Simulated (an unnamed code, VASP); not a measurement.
## AlNi: VASP beside the unnamed code

```
Al Ni
1.0
     2.05488   -2.05483    0.00000
     2.05488    2.05483    0.00000
     0.00000    0.00000    2.94540
Al Ni
1 1
Direct
  0.00000 0.00000 0.00000
  0.50000 0.50000 0.50000
```

Alike in both runs: task single point; functional PBEsol; k mesh 16 × 16 × 16; occupations gaussian, width 0.15 eV; no spin polarisation.

|  | VASP | unnamed code |
| --- | --- | --- |
| version | VASP 6.6.1 | unnamed code |
| potentials or method | VASP PAW PBE potentials, release 64 (Al, Ni) | scalar-relativistic, plane waves, PAW |
| plane-wave cutoff (eV) | 520 | 520 |
| valence electrons in the cell | 13 | 21 |

The unnamed code gave:

| Quantity | Value |
| --- | --- |
| gap on the k mesh at the Fermi level (eV) | none |
| pressure (GPa) | -9.0 |
| traceless stress, the component that is largest in VASP (GPa) | -0.59 |

Problem. Estimate VASP's values.

Solution. gap on the k mesh at the Fermi level (eV): none; pressure (GPa): -9.1; traceless stress, the component that is largest in VASP (GPa): -0.60.

VASP's potentials were made for PBE, not for PBEsol, and the unnamed code warns of the same on its side. A gap of «none» marks a metal or a gap that the smearing closes. VASP's potentials hold 13 valence electrons a cell and the unnamed code's 21, so a difference there can come from the potentials and not from the codes. The unnamed code's warnings: near symmetry operations not taken.

Time and hardware:

|  | VASP | unnamed code |
| --- | --- | --- |
| wall time | not given | 16 s |
| run on | 1 core | 2 threads |
| processor | Intel Xeon 6975P-C (Granite Rapids) | Arm Neoverse N1 |
| launch command | `mpirun -np 1 vasp_std > vasp.out` | `dft run input.yaml --threads 2 --pin off --max-ram 4096MiB --backend cpu --events-out ev --progress --plain --runs-dir out` |

Each run was timed once on a shared host, so it is rough. A time includes anything else that the run computed. The unnamed code was a development build.
